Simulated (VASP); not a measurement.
A run of VASP 6.6.1 is set up as follows.

INCAR

```
SYSTEM = HfGe3
  PREC = Accurate
  ENCUT = 600
  EDIFF = 1E-7
  ISMEAR = 0
  SIGMA = 0.1
  LREAL = .False.
  LASPH = .True.
  NELM = 80
  ALGO = Fast
  ISIF = 3
  LWAVE = .False.
  LCHARG = .False.
  GGA = PE
  IBRION = 2
  NSW = 100
  EDIFFG = -0.01
```

File KPOINTS:

```
regular mesh
0
Gamma
  12 12 12
  0 0 0
```

POSCAR

```
HfGe3
1.0
    4.1435409588      0.0000000000      0.0000000000
    0.0000000000      4.1435409588      0.0000000000
    0.0000000000      0.0000000000      4.1435409588
Hf Ge
1 3
Direct
    0.0000000000      0.0000000000      0.0000000000
    0.0000000000      0.5000000000      0.5000000000
    0.5000000000      0.0000000000      0.5000000000
    0.5000000000      0.5000000000      0.0000000000
```

Potentials or basis: VASP PAW PBE potentials, release 64 (Hf_pv, Ge_d).

The run is started by

```console
$ cat potpaw_PBE.64/Hf_pv/POTCAR potpaw_PBE.64/Ge_d/POTCAR > POTCAR
$ mpirun -np 1 vasp_std > vasp.out
```

Estimate the space group after relaxing (to 0.1 Å).

Pm-3m (No. 221).

Estimate the band gap on the k mesh.

zero (bands 26 and 27 overlap by 1.73 eV).

Estimate the relaxed volume.

18.36 Å³/atom.

The path:
| step | energy change (eV) | largest force (eV/Å) | pressure (GPa) | volume (Å³) |
| --- | --- | --- | --- | --- |
| 1 | 0.0000 | 0.0000 | 3.14 | 71.14 |
| 2 | -0.0154 | 0.0000 | -1.57 | 74.79 |
| 3 | -0.0220 | 0.0000 | -0.01 | 73.46 |

Caveat: spin-orbit coupling is left out, which moves the levels of the heavy elements.

The PBE cell relaxation behind this (4 atoms in its input) needed 27 min (wall time) on one MPI rank of virtual AMD Turin. The host was shared with other jobs.
